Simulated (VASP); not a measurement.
# KC2 in VASP: a series of runs

KC2 is run at these levels: PBE; tasks: single point, relaxation of cell and atoms.

All numbers are computed with VASP 6.6.1; they aren't measurements. Logs are shortened: lines on timing, memory, paths and dates and some standing lists are left out, and cuts for length are marked.

## Step 1: The cell of the first run

Symmetry: I4/mmm, No. 139, tetragonal system. The conventional cell has a = 4.374 Å, b = 4.374 Å, c = 7.360 Å, α = 90.00°, β = 90.00°, γ = 90.00°. K (site symmetry 4/mmm) has 10 C at 3.05 to 3.16 Å within 4.0 Å. C (site symmetry 4mm) has 1 C at 1.26 Å within 1.7 Å.

## Step 2: Single point, PBE

INCAR

```
PREC = Accurate ; ENCUT = 520
EDIFF = 1E-6 ; ISMEAR = 0
SIGMA = 0.1 ; LREAL = F
LASPH = T ; NELM = 60
ALGO = Normal ; ISIF = 2
LWAVE = F ; LCHARG = F
GGA = PE ; NBANDS = 16
```

KPOINTS

```
regular mesh
0
Gamma
  6 6 6
```

POSCAR

```
KC2
1.0
   -2.1872352229      2.1872352229      3.6797713335
    2.1872352229     -2.1872352229      3.6797713335
    2.1872352229      2.1872352229     -3.6797713335
K C
1 2
Direct
    0.0000000000      0.0000000000      0.0000000000
    0.5856902737      0.5856902737      0.0000000000
    0.4143097263      0.4143097263      0.0000000000
```

Potentials or basis: VASP PAW PBE potentials, release 64 (K_sv, C).

The run is started by

```sh
cat potpaw_PBE.64/K_sv/POTCAR potpaw_PBE.64/C/POTCAR > POTCAR
mpirun -np 1 vasp_std > vasp.out
```

OUTCAR:

```text
PREC = Accurate
   ENCUT = 520
   EDIFF = 1E-6
   ISMEAR = 0
   LREAL = F
   LASPH = T
   NELM = 60
   ISIF = 2
   GGA = PE

 ion  position               nearest neighbor table
   1  0.000  0.000  0.000-
   2  0.586  0.586  0.000-   3 1.26
   3  0.414  0.414  0.000-   2 1.26

  LATTYP: Found a body centered tetragonal cell.
 ALAT       =     4.3744704458
 C/A-ratio  =     1.6823848185

  Lattice vectors:

 A1 = (  -2.1872352229,   2.1872352229,   3.6797713335)
 A2 = (   2.1872352229,  -2.1872352229,   3.6797713335)
 A3 = (   2.1872352229,   2.1872352229,  -3.6797713335)

Analysis of symmetry for initial positions (statically):
=====================================================================
 Subroutine PRICEL returns:
 Original cell was already a primitive cell.

 Routine SETGRP: Setting up the symmetry group for a
 body centered tetragonal supercell.

 Subroutine GETGRP returns: Found 16 space group operations
 (whereof 16 operations were pure point group operations)
 out of a pool of 16 trial point group operations.

The static configuration has the point symmetry D_4h.

Analysis of symmetry for dynamics (positions and initial velocities):
=====================================================================
 Subroutine PRICEL returns:
 Original cell was already a primitive cell.

 Routine SETGRP: Setting up the symmetry group for a
 body centered tetragonal supercell.

 Subroutine GETGRP returns: Found 16 space group operations
 (whereof 16 operations were pure point group operations)
 out of a pool of 16 trial point group operations.

The dynamic configuration has the point symmetry D_4h.

 Subroutine INISYM returns: Found 16 space group operations
 (whereof 16 operations are pure point group operations),
 and found     1 'primitive' translations

----------------------------------------------------------------------------------------

                                     Primitive cell

  volume of cell :      70.4161

  direct lattice vectors                    reciprocal lattice vectors
    -2.187235223  2.187235223  3.679771334     0.000000000  0.228599098  0.135878008
     2.187235223 -2.187235223  3.679771334     0.228599098  0.000000000  0.135878008
     2.187235223  2.187235223 -3.679771334     0.228599098  0.228599098  0.000000000

  length of vectors
     4.807152266  4.807152266  4.807152266     0.265933038  0.265933038  0.323287945

  position of ions in fractional coordinates (direct lattice)
     0.000000000  0.000000000  0.000000000
     0.585690274  0.585690274  0.000000000
     0.414309726  0.414309726  0.000000000

  ion indices of the primitive-cell ions
   primitive index   ion index
                 1           1
                 2           2
                 3           3

----------------------------------------------------------------------------------------

 KPOINTS: regular mesh

Automatic generation of k-mesh.
 Grid dimensions read from file:
 generate k-points for:    6    6    6

 Generating k-lattice:

  Cartesian coordinates                     Fractional coordinates (reciprocal lattice)
     0.000000000  0.038099850  0.022646335     0.166666667  0.000000000  0.000000000
     0.038099850  0.000000000  0.022646335     0.000000000  0.166666667  0.000000000
     0.038099850  0.038099850  0.000000000     0.000000000  0.000000000  0.166666667

  Length of vectors
     0.044322173  0.044322173  0.053881324

  Shift w.r.t. Gamma in fractional coordinates (k-lattice)
     0.000000000  0.000000000  0.000000000

 Subroutine IBZKPT returns following result:
 ===========================================

 Found     30 irreducible k-points:

 Following reciprocal coordinates:
            Coordinates               Weight
  0.000000  0.000000  0.000000      1.000000
  0.166667 -0.000000  0.000000      8.000000
  0.333333 -0.000000  0.000000      8.000000
  0.500000 -0.000000  0.000000      4.000000
  0.166667  0.166667  0.000000      8.000000
  0.333333  0.166667  0.000000     16.000000
[... 16 lines left out ...]
 -0.333333 -0.333333  0.166667      8.000000
 -0.166667 -0.333333  0.166667      8.000000
 [... further k-points ...]
   k-points           NKPTS =     30   k-points in BZ     NKDIM =     30   number of bands    NBANDS=     16
   number of dos      NEDOS =    301   number of ions     NIONS =      3
   total plane-waves  NPLWV =  46656
   dimension x,y,z NGX =    36 NGY =   36 NGZ =   36
   dimension x,y,z NGXF=    72 NGYF=   72 NGZF=   72
   ions per type =               1   2
   NGX,Y,Z   is equivalent  to a cutoff of  12.45, 12.45, 12.45 a.u.
   NGXF,Y,Z  is equivalent  to a cutoff of  24.90, 24.90, 24.90 a.u.
 SYSTEM =  unknown system
   PREC   = accura    normal or accurate (medium, high low for compatibility)
   ISTART =      0    job   : 0-new  1-cont  2-samecut
   ICHARG =      2    charge: 1-file 2-atom 10-const
   ISPIN  =      1    spin polarized calculation?
   LNONCOLLINEAR =      F non collinear calculations
   LSORBIT =      F    spin-orbit coupling
   LASPH  =      T    aspherical Exc in radial PAW
   ENCUT  =  520.0 eV  38.22 Ry    6.18 a.u.   8.94  8.94  8.94*2*pi/ulx,y,z
   NELM   =     60;   NELMIN=  2; NELMDL= -5     # of ELM steps
   EDIFF  = 0.1E-05   stopping-criterion for ELM
   LREAL  =      F    real-space projection
   EDIFFG = 0.1E-04   stopping-criterion for IOM
   NSW    =      0    number of steps for IOM
   IBRION =     -1    ionic relax: 0-MD 1-quasi-New 2-CG
   NFREE  =      0    steps in history (QN), initial steepest desc. (CG)
   ISIF   =      2    stress and relaxation
   ISYM   =      2    0-nonsym 1-usesym 2-fastsym
   POTIM  = 0.5000    time-step for ionic-motion
   TEBEG  =    0.0;   TEEND  =   0.0 temperature during run
   PSTRESS=    0.0 pullay stress
   NELECT =      17.0000    total number of electrons
   NUPDOWN=      -1.0000    fix difference up-down
   EMIN   =  10.00;   EMAX   =-10.00  energy-range for DOS
   EFERMI =   0.00;   METHOD = LEGACY
   ISMEAR =     0;   SIGMA  =   0.10  broadening in eV -4-tet -1-fermi 0-gaus
   EFERMI_NEDOS =   21; number of points for ismear=-14 and -15
   IALGO  =     38    algorithm
   IMIX   =      4    mixing-type and parameters
     AMIX     =   0.40;   BMIX     =  1.00
     AMIX_MAG =   1.60;   BMIX_MAG =  1.00
  volume/ion in A,a.u.               =      23.47       158.40
  Fermi-wavevector in a.u.,A,eV,Ry     =   1.019375  1.926339 14.138152  1.039125
  Thomas-Fermi vector in A             =   2.152885
   LORBIT       =      0    0 simple, 1 ext, 2 COOP (PROOUT), +10 PAW based schemes
   GGA     = PE    functional components
   LHFCALC =     F    Hartree Fock is set to
   AEXX    =    0.0000 exact exchange contribution
   IVDW    =     0    specifies the selected vdW correction
   LEPSILON=     F    determine dielectric tensor
   LRPA    =     F    only Hartree local field effects (RPA)
 non-spin polarized calculation
 Gauss-broadening in eV      SIGMA  =   0.10
  energy-cutoff  :      520.00
  volume of cell :       70.42
 maximum number of plane-waves:      1920
   NGX = 17   NGY = 17   NGZ = 17

 number of electron      17.0000001 magnetization

 Free energy of the ion-electron system (eV)
  ---------------------------------------------------
  ext. energy  EPLUGINS =         0.00000000
  ---------------------------------------------------
  free energy    TOTEN  =       -15.44127703 eV

  energy without entropy =      -15.41292069  energy(sigma->0) =      -15.42709886

 E-fermi :  -2.3089     XC(G=0):  -7.4643

 val. band max:       -2.3232909624   @ k =  -0.1667  -0.3333   0.1667
 cond. band min:      -2.3054731508   @ k =   0.5000   0.1667   0.0000
 fundamental gap:      0.0178178116
 Fermi energy:        -2.3088935484

 k-point     1 :       0.0000    0.0000    0.0000
  band No.  band energies     occupation
      1     -29.8818      2.00000
      2     -14.0795      2.00000
      3     -13.3786      2.00000
      4     -13.3405      2.00000
      5     -13.3405      2.00000
      6      -4.4868      2.00000
[... 8 lines left out ...]
     15       7.7143      0.00000
     16       9.1438      0.00000

 k-point     2 :       0.1667   -0.0000    0.0000
  band No.  band energies     occupation
      1     -29.8802      2.00000
      2     -14.1556      2.00000
      3     -13.3828      2.00000
      4     -13.3386      2.00000
      5     -13.2586      2.00000
      6      -4.6706      2.00000
[... 8 lines left out ...]
     15       7.7913      0.00000
     16       8.5766      0.00000

 k-point     3 :       0.3333   -0.0000    0.0000
  band No.  band energies     occupation
      1     -29.8769      2.00000
      2     -14.2760      2.00000
      3     -13.3941      2.00000
      4     -13.3348      2.00000
      5     -13.1234      2.00000
      6      -4.9431      2.00000
[... 8 lines left out ...]
     15       8.1057      0.00000
     16       8.1197      0.00000

 k-point     4 :       0.5000   -0.0000    0.0000
  band No.  band energies     occupation
      1     -29.8753      2.00000
      2     -14.3267      2.00000
      3     -13.3999      2.00000
      4     -13.3329      2.00000
      5     -13.0649      2.00000
      6      -5.0553      2.00000
[... 8 lines left out ...]
     15       7.7332      0.00000
     16       8.0245      0.00000

 k-point     5 :       0.1667    0.1667    0.0000
  band No.  band energies     occupation
      1     -29.8783      2.00000
      2     -14.1873      2.00000
      3     -13.3883      2.00000
      4     -13.3643      2.00000
      5     -13.2060      2.00000
      6      -4.9078      2.00000
[... 8 lines left out ...]
     15       8.0797      0.00000
     16       8.2724      0.00000

 k-point     6 :       0.3333    0.1667    0.0000
  band No.  band energies     occupation
      1     -29.8753      2.00000
      2     -14.2410      2.00000
      3     -13.3998      2.00000
      4     -13.3677      2.00000
      5     -13.1499      2.00000
      6      -5.0345      2.00000
[... 8 lines left out ...]
     15       8.0930      0.00000
     16       8.3198      0.00000

 k-point     7 :       0.5000    0.1667    0.0000
  band No.  band energies     occupation
      1     -29.8743      2.00000
      2     -14.2650      2.00000
      3     -13.4023      2.00000
      4     -13.3572      2.00000
      5     -13.1359      2.00000
      6      -4.9754      2.00000
[... 8 lines left out ...]
     15       8.0534      0.00000
     16       8.1687      0.00000

 k-point     8 :      -0.3333    0.1667    0.0000
  band No.  band energies     occupation
      1     -29.8762      2.00000
      2     -14.2361      2.00000
      3     -13.3945      2.00000
      4     -13.3598      2.00000
      5     -13.1594      2.00000
      6      -4.7616      2.00000
[... 8 lines left out ...]
     15       8.1035      0.00000
     16       8.5562      0.00000

 k-point     9 :      -0.1667    0.1667    0.0000
  band No.  band energies     occupation
      1     -29.8792      2.00000
      2     -14.1805      2.00000
      3     -13.3856      2.00000
      4     -13.3581      2.00000
      5     -13.2135      2.00000
      6      -4.5699      2.00000
[... 8 lines left out ...]
     15       8.0942      0.00000
     16       8.3839      0.00000
[... 172 lines left out ...]
 k-point    19 :      -0.1667    0.3333    0.1667
  band No.  band energies     occupation
      1     -29.8753      2.00000
      2     -14.3136      2.00000
      3     -13.4131      2.00000
      4     -13.3329      2.00000
      5     -13.0723      2.00000
      6      -4.9258      2.00000
[... 8 lines left out ...]
     15       8.1296      0.00000
     16       8.1815      0.00000

 k-point    20 :       0.5000    0.5000    0.1667
  band No.  band energies     occupation
      1     -29.8728      2.00000
      2     -14.1353      2.00000
      3     -13.4259      2.00000
      4     -13.4253      2.00000
      5     -13.2363      2.00000
      6      -4.9155      2.00000
[... 8 lines left out ...]
     15       8.5097      0.00000
     16       8.6958      0.00000

 k-point    21 :      -0.3333    0.5000    0.1667
  band No.  band energies     occupation
      1     -29.8744      2.00000
      2     -14.2155      2.00000
      3     -13.4322      2.00000
      4     -13.3768      2.00000
      5     -13.1570      2.00000
      6      -5.0494      2.00000
[... 8 lines left out ...]
     15       8.2838      0.00000
     16       8.5719      0.00000

 k-point    22 :      -0.1667    0.5000    0.1667
  band No.  band energies     occupation
      1     -29.8757      2.00000
      2     -14.2647      2.00000
      3     -13.4187      2.00000
      4     -13.3402      2.00000
      5     -13.1257      2.00000
      6      -5.1092      2.00000
[... 8 lines left out ...]
     15       7.9286      0.00000
     16       8.3162      0.00000

 k-point    23 :      -0.3333   -0.3333    0.1667
  band No.  band energies     occupation
      1     -29.8765      2.00000
      2     -14.1678      2.00000
      3     -13.4242      2.00000
      4     -13.3768      2.00000
      5     -13.2084      2.00000
      6      -5.1561      2.00000
[... 8 lines left out ...]
     15       8.3311      0.00000
     16       8.4070      0.00000

 k-point    24 :      -0.1667   -0.3333    0.1667
  band No.  band energies     occupation
      1     -29.8784      2.00000
      2     -14.1545      2.00000
      3     -13.4026      2.00000
      4     -13.3467      2.00000
      5     -13.2556      2.00000
      6      -5.0949      2.00000
[... 8 lines left out ...]
     15       7.9724      0.00000
     16       8.2963      0.00000

 [... further k-points ...]
[... 5 lines left out ...]
  --------------------------------------------------------------------------------------
  -------------------------------------------------------------------------------------
  Total        0.0223692      0.0223692      0.1540209      0.0000000      0.0000000      0.0000000
  in kB        0.5089673      0.5089673      3.5044376      0.0000000      0.0000000      0.0000000
  external PRESSURE =       1.5074574 kB  Pullay stress =       0.0000000 kB

 VOLUME and BASIS-vectors are now :
 -----------------------------------------------------------------------------
  energy-cutoff  :      520.00
  volume of cell :       70.42
      direct lattice vectors                 reciprocal lattice vectors
    -2.187235223  2.187235223  3.679771334     0.000000000  0.228599098  0.135878008
     2.187235223 -2.187235223  3.679771334     0.228599098  0.000000000  0.135878008
     2.187235223  2.187235223 -3.679771334     0.228599098  0.228599098  0.000000000

 POSITION                                       TOTAL-FORCE (eV/Angst)
 -----------------------------------------------------------------------------------
      0.00000      0.00000      0.00000        -0.000000     -0.000000      0.000000
      0.00000      0.00000      4.31041         0.000000      0.000000      0.105086
      0.00000      0.00000      3.04913        -0.000000     -0.000000     -0.105086
 -----------------------------------------------------------------------------------
    total drift:                               -0.000000      0.000000     -0.000000

  FREE ENERGIE OF THE ION-ELECTRON SYSTEM (eV)
  ---------------------------------------------------
  free  energy   TOTEN  =       -15.4412770262 eV

  energy  without entropy=      -15.4129206936  energy(sigma->0) =      -15.42709886
```

Run time: 24 s. Hardware: 1 thread of Intel Xeon Platinum 8488C (Sapphire Rapids), shared host; peak memory 0.21 GiB.

What came out:

| Property | Result |
| --- | --- |
| Free energy | -15.4413 eV |
| Pressure | 0.2 GPa |
| Largest force | 0.105 eV/Å |

Forces in eV/Å, atoms in the order of the input:
```
K    0.000  0.000  0.000
C    0.000  0.000  0.105
C    0.000  0.000 -0.105
```

(Part 1 of 2 ends here.)
